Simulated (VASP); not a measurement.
# PtSeS in VASP: single point with PBE+D3(BJ)

Aim: the single point of PtSeS with PBE+D3(BJ).

Program: VASP 6.6.1. These are calculated values, not measurements. Logs are shortened: lines on timing, memory, paths and dates and some standing lists are left out, and cuts for length are marked.

### Step 1. The cell of the first run

The cell holds a slab with vacuum, 3 atoms: a = 3.477 Å, b = 3.477 Å, c = 32.000 Å, α = 90.00°, β = 90.00°, γ = 120.00°.

### Step 2. Single point, PBE+D3(BJ)

POSCAR

```
PtSeS
1.0
    3.4773387381      0.0000000000      0.0000000000
   -1.7386693691      3.0114636848      0.0000000000
    0.0000000000      0.0000000000     32.0000000000
Pt S Se
1 1 1
Direct
    0.0000000000      0.0000000000      0.5031866022
    0.3333333333      0.6666666667      0.5446118191
    0.3333333333      0.6666666667      0.4522015788
```

INCAR.step1

```
ALGO     = Normal         # electronic algorithm
DIPOL    = 0.5 0.5 0.500
EDIFF    = 1E-6           # SCF threshold, eV
ENCUT    = 400            # plane-wave cutoff, eV
GGA      = PE             # functional
GGA_COMPAT= F            
IDIPOL   = 3            
ISIF     = 2              # what is computed and relaxed
ISMEAR   = 0              # smearing method
IVDW     = 12             # dispersion correction
LASPH    = T              # aspherical terms in the spheres
LCHARG   = T              # write CHGCAR
LDIPOL   = T            
LMAXMIX  = 4              # l up to which the mixer works
LORBIT   = 11             # projections on sites
LREAL    = F              # projectors in reciprocal space
LWAVE    = F              # write WAVECAR
NBANDS   = 18             # bands
NEDOS    = 2001           # points of the DOS
NELM     = 120            # most SCF steps
NELMDL   = -8           
PREC     = Accurate       # precision mode
SIGMA    = 0.1            # smearing width, eV
```

KPOINTS.step1

```
k-points
0
Gamma
  15 15 1
```

INCAR.step2

```
ALGO     = Normal         # electronic algorithm
DIPOL    = 0.5 0.5 0.500
EDIFF    = 1E-6           # SCF threshold, eV
ENCUT    = 400            # plane-wave cutoff, eV
GGA      = PE             # functional
GGA_COMPAT= F            
ICHARG   = 11             # starting density
IDIPOL   = 3            
ISIF     = 2              # what is computed and relaxed
ISMEAR   = -5             # smearing method
IVDW     = 12             # dispersion correction
LASPH    = T              # aspherical terms in the spheres
LCHARG   = F              # write CHGCAR
LDIPOL   = T            
LMAXMIX  = 4              # l up to which the mixer works
LORBIT   = 11             # projections on sites
LREAL    = F              # projectors in reciprocal space
LWAVE    = F              # write WAVECAR
NEDOS    = 1001           # points of the DOS
NELM     = 120            # most SCF steps
NELMDL   = -8           
PREC     = Accurate       # precision mode
SIGMA    = 0.1            # smearing width, eV
```

KPOINTS.step2

```
k-points
0
Gamma
  23 23 1
```

Potentials or basis: VASP PAW PBE potentials, release 64 (Pt, S, Se).

Started as:

```bash
cat potpaw_PBE.64/Pt/POTCAR potpaw_PBE.64/S/POTCAR potpaw_PBE.64/Se/POTCAR > POTCAR
cp INCAR.step1 INCAR
cp KPOINTS.step1 KPOINTS
mpirun -np 1 vasp_std > vasp.out
cp INCAR.step2 INCAR
cp KPOINTS.step2 KPOINTS
mpirun -np 1 vasp_std > vasp.out
```

OUTCAR:

```text
EDIFF = 1E-6
   ENCUT = 400
   GGA = PE
   ICHARG = 11
   ISIF = 2
   ISMEAR = -5
   IVDW = 12
   LASPH = T
   LORBIT = 11
   LREAL = F
   NELM = 120
   NELMDL = -8
   PREC = Accurate
 IVDW          = 12

 ion  position               nearest neighbor table
   1  0.000  0.000  0.503-   2 2.41   2 2.41   2 2.41   3 2.59   3 2.59   3 2.59
   2  0.333  0.667  0.545-   1 2.41   1 2.41   1 2.41
   3  0.333  0.667  0.452-   1 2.59   1 2.59   1 2.59

  LATTYP: Found a hexagonal cell.
 ALAT       =     3.4773387381
 C/A-ratio  =     9.2024396845

  Lattice vectors:

 A1 = (   3.4773387381,   0.0000000000,   0.0000000000)
 A2 = (  -1.7386693691,   3.0114636848,   0.0000000000)
 A3 = (   0.0000000000,   0.0000000000,  32.0000000000)

Analysis of symmetry for initial positions (statically):
=====================================================================
 Subroutine PRICEL returns:
 Original cell was already a primitive cell.

 Routine SETGRP: Setting up the symmetry group for a
 hexagonal supercell.

 Subroutine GETGRP returns: Found  6 space group operations
 (whereof  6 operations were pure point group operations)
 out of a pool of 24 trial point group operations.

The static configuration has the point symmetry C_3v.

Analysis of symmetry for dynamics (positions and initial velocities):
=====================================================================
 Subroutine PRICEL returns:
 Original cell was already a primitive cell.

 Routine SETGRP: Setting up the symmetry group for a
 hexagonal supercell.

 Subroutine GETGRP returns: Found  6 space group operations
 (whereof  6 operations were pure point group operations)
 out of a pool of 24 trial point group operations.

The dynamic configuration has the point symmetry C_3v.

 Subroutine INISYM returns: Found  6 space group operations
 (whereof  6 operations are pure point group operations),
 and found     1 'primitive' translations

----------------------------------------------------------------------------------------

                                     Primitive cell

  volume of cell :     335.1001

  direct lattice vectors                    reciprocal lattice vectors
     3.477338738  0.000000000  0.000000000     0.287576240  0.166032220  0.000000000
    -1.738669369  3.011463685  0.000000000     0.000000000  0.332064439  0.000000000
     0.000000000  0.000000000 32.000000000     0.000000000  0.000000000  0.031250000

  length of vectors
     3.477338738  3.477338738 32.000000000     0.332064439  0.332064439  0.031250000

  position of ions in fractional coordinates (direct lattice)
     0.000000000  0.000000000  0.503186602
     0.333333333  0.666666667  0.544611819
     0.333333333  0.666666667  0.452201579

  ion indices of the primitive-cell ions
   primitive index   ion index
                 1           1
                 2           2
                 3           3

----------------------------------------------------------------------------------------

 KPOINTS: k-points

Automatic generation of k-mesh.
 Grid dimensions read from file:
 generate k-points for:   23   23    1

 Generating k-lattice:

  Cartesian coordinates                     Fractional coordinates (reciprocal lattice)
     0.012503315  0.007218792  0.000000000     0.043478261 -0.000000000  0.000000000
     0.000000000  0.014437584  0.000000000     0.000000000  0.043478261  0.000000000
     0.000000000  0.000000000  0.031250000     0.000000000  0.000000000  1.000000000

  Length of vectors
     0.014437584  0.014437584  0.031250000

  Shift w.r.t. Gamma in fractional coordinates (k-lattice)
     0.000000000  0.000000000  0.000000000

 TETIRR: Found    276 inequivalent tetrahedra from     3174

 Subroutine IBZKPT returns following result:
 ===========================================

 Found     56 irreducible k-points:

 Following reciprocal coordinates:
            Coordinates               Weight
  0.000000  0.000000  0.000000      1.000000
  0.043478 -0.000000  0.000000      6.000000
  0.086957 -0.000000  0.000000      6.000000
  0.130435  0.000000  0.000000      6.000000
  0.173913  0.000000  0.000000      6.000000
  0.217391  0.000000  0.000000      6.000000
[... 16 lines left out ...]
  0.478261  0.043478  0.000000      6.000000
  0.086957  0.086957  0.000000      6.000000
 [... further k-points ...]
   k-points           NKPTS =     56   k-points in BZ     NKDIM =     56   number of bands    NBANDS=     15
   number of dos      NEDOS =   1001   number of ions     NIONS =      3
   total plane-waves  NPLWV = 120960
   dimension x,y,z NGX =    24 NGY =   24 NGZ =  210
   dimension x,y,z NGXF=    48 NGYF=   48 NGZF=  420
   ions per type =               1   1   1
   NGX,Y,Z   is equivalent  to a cutoff of  11.47, 11.47, 10.91 a.u.
   NGXF,Y,Z  is equivalent  to a cutoff of  22.95, 22.95, 21.82 a.u.
 SYSTEM =  unknown system
   PREC   = accura    normal or accurate (medium, high low for compatibility)
   ISTART =      0    job   : 0-new  1-cont  2-samecut
   ICHARG =     11    charge: 1-file 2-atom 10-const
   ISPIN  =      1    spin polarized calculation?
   LNONCOLLINEAR =      F non collinear calculations
   LSORBIT =      F    spin-orbit coupling
   LASPH  =      T    aspherical Exc in radial PAW
   ENCUT  =  400.0 eV  29.40 Ry    5.42 a.u.   5.67  5.67 52.18*2*pi/ulx,y,z
   NELM   =    120;   NELMIN=  2; NELMDL= -8     # of ELM steps
   EDIFF  = 0.1E-05   stopping-criterion for ELM
   LREAL  =      F    real-space projection
[... 7 lines left out ...]
   TEBEG  =    0.0;   TEEND  =   0.0 temperature during run
   PSTRESS=    0.0 pullay stress
   NELECT =      22.0000    total number of electrons
   NUPDOWN=      -1.0000    fix difference up-down
   EMIN   =  10.00;   EMAX   =-10.00  energy-range for DOS
   EFERMI =   0.00;   METHOD = LEGACY
   ISMEAR =    -5;   SIGMA  =   0.10  broadening in eV -4-tet -1-fermi 0-gaus
   EFERMI_NEDOS =   21; number of points for ismear=-14 and -15
   IALGO  =     38    algorithm
   IMIX   =      4    mixing-type and parameters
     AMIX     =   0.40;   BMIX     =  1.00
     AMIX_MAG =   1.60;   BMIX_MAG =  1.00
  volume/ion in A,a.u.               =     111.70       753.79
  Fermi-wavevector in a.u.,A,eV,Ry     =   0.660426  1.248024  5.934352  0.436163
  Thomas-Fermi vector in A             =   1.732870
   LORBIT       =     11    0 simple, 1 ext, 2 COOP (PROOUT), +10 PAW based schemes
   GGA     = PE    functional components
   LHFCALC =     F    Hartree Fock is set to
   AEXX    =    0.0000 exact exchange contribution
   IVDW    =    12    specifies the selected vdW correction
   LEPSILON=     F    determine dielectric tensor
   LRPA    =     F    only Hartree local field effects (RPA)
 non-spin polarized calculation
 Fermi weights with tetrahedron method with Bloechl corrections
  energy-cutoff  :      400.00
  volume of cell :      335.10
 maximum number of plane-waves:      6131
 NGX is ok and might be reduce to    24

 number of electron      22.0000001 magnetization

 dipolmoment           0.000000      0.000000      0.018582 electrons x Angstroem

 Free energy of the ion-electron system (eV)
  ---------------------------------------------------
  ext. energy  EPLUGINS =         0.00000000
  ---------------------------------------------------
  free energy    TOTEN  =       -13.28135924 eV

  energy without entropy =      -13.28135924  energy(sigma->0) =      -13.28135924

 E-fermi :  -2.8666     XC(G=0):  -2.2867

 val. band max:       -2.8658450588   @ k =   0.1739   0.0000   0.0000
 cond. band min:      -2.8610825343   @ k =   0.1739   0.0435   0.0000
 fundamental gap:      0.0047625244
 Fermi energy:        -2.8666239862

 k-point     1 :       0.0000    0.0000    0.0000
  band No.  band energies     occupation
      1     -18.1029      2.00000
      2     -16.4874      2.00000
      3      -9.5869      2.00000
      4      -8.2799      2.00000
      5      -8.2799      2.00000
      6      -7.2518      2.00000
      7      -7.2518      2.00000
      8      -5.8435      2.00000
      9      -4.5528      2.00000
     10      -2.3643      0.00000
     11      -2.3643      0.00000
     12      -2.0385      0.00000
     13      -2.0385      0.00000
     14       0.1383      0.00000
     15       1.4590      0.00000

 k-point     2 :       0.0435   -0.0000    0.0000
  band No.  band energies     occupation
      1     -18.0825      2.00000
      2     -16.4780      2.00000
      3      -9.5641      2.00000
      4      -8.3097      2.00000
      5      -8.2661      2.00000
      6      -7.2769      2.00000
      7      -7.2637      2.00000
      8      -5.8442      2.00000
      9      -4.5441      2.00000
     10      -2.4388      0.00000
     11      -2.3490      0.00000
     12      -2.1564      0.00000
     13      -2.0781      0.00000
     14       0.2652      0.00000
     15       1.4960      0.00000
[... 365 lines left out ...]
      3      -9.8882      2.00000
      4      -8.6881      2.00000
      5      -8.3694      2.00000
      6      -8.1417      2.00000
      7      -6.3309      2.00000
      8      -6.1508      2.00000
      9      -5.6438      2.00000
     10      -5.0250      2.00000
     11      -4.3330      2.00000
     12      -1.9749      0.00000
     13      -1.6223      0.00000
     14       0.3487      0.00000
     15       3.3117      0.00000

 k-point    24 :       0.0870    0.0870    0.0000
  band No.  band energies     occupation
      1     -17.8673      2.00000
      2     -16.3794      2.00000
      3      -9.3366      2.00000
      4      -8.5844      2.00000
      5      -8.1574      2.00000
      6      -7.4803      2.00000
      7      -7.3587      2.00000
      8      -5.9546      2.00000
      9      -4.4928      2.00000
     10      -3.1090      2.14511
     11      -2.7868      0.07028
     12      -2.5916      0.00000
     13      -2.1151      0.00000
     14       1.1581      0.00000
     15       1.8962      0.00000

 [... further k-points ...]

------------------------ aborting loop because EDIFF is reached ----------------------------------------

 vacuum level on the upper side and lower side of the slab       (xc-potential included)         0.023        -0.283

 Edisp (eV)   -0.90069

 E8    (eV) :    -0.3996

  FORCE on cell =-STRESS in cart. coord.  units (eV):
  Direction    XX          YY          ZZ          XY          YZ          ZX
  --------------------------------------------------------------------------------------
  -------------------------------------------------------------------------------------
  Total      -0.06947    -0.06947    -0.05675     0.00000     0.00000    -0.00000
  in kB      -0.33217    -0.33217    -0.27131     0.00000     0.00000    -0.00000
  external pressure =       -0.31 kB  Pullay stress =        0.00 kB

 VOLUME and BASIS-vectors are now :
 -----------------------------------------------------------------------------
  energy-cutoff  :      400.00
  volume of cell :      335.10
      direct lattice vectors                 reciprocal lattice vectors
     3.477338738  0.000000000  0.000000000     0.287576240  0.166032220  0.000000000
    -1.738669369  3.011463685  0.000000000     0.000000000  0.332064439  0.000000000
     0.000000000  0.000000000 32.000000000     0.000000000  0.000000000  0.031250000

 POSITION                                       TOTAL-FORCE (eV/Angst)
 -----------------------------------------------------------------------------------
      0.00000      0.00000     16.10197        -0.000000     -0.000000      0.032408
     -0.00000      2.00764     17.42758         0.000000     -0.000000     -0.046282
     -0.00000      2.00764     14.47045        -0.000000      0.000000      0.013874
 -----------------------------------------------------------------------------------
    total drift:                                0.000138     -0.000080     -0.001147

  FREE ENERGIE OF THE ION-ELECTRON SYSTEM (eV)
  ---------------------------------------------------
  free  energy   TOTEN  =       -14.1820533315 eV

  energy  without entropy=      -14.1820533315  energy(sigma->0) =      -14.18205333

 vacuum level on the upper side and lower side of the slab         2.035         1.722

 total charge

# of ion       s       p       d       tot
------------------------------------------
    1        0.639   0.653   8.041   9.333
    2        1.373   2.203   0.000   3.576
    3        1.503   2.164   0.053   3.720
--------------------------------------------------
tot          3.516   5.020   8.094  16.629
```

Wall time 4.6 min (1 thread of Intel Xeon 8481C, shared host); peak memory 0.48 GiB.

What came out:

| Quantity | Value |
| --- | --- |
| Valence electrons inside the program's atomic spheres | Pt 9.33; S 3.58; Se 3.72 |
| Dispersion energy per atom | -0.300 eV |

Levels at points of the mesh, in eV from the Fermi level:
| k point | band 7 | band 8 | band 9 | band 10 | band 11 | band 12 | band 13 | band 14 | band 15 |
| --- | --- | --- | --- | --- | --- | --- | --- | --- | --- |
| (0.00, 0.00, 0.00) | -4.39 | -2.98 | -1.69 | 0.50 | 0.50 | 0.83 | 0.83 | 3.00 | 4.33 |

Caveat: spin-orbit coupling is left out, which moves the levels of the heavy elements.
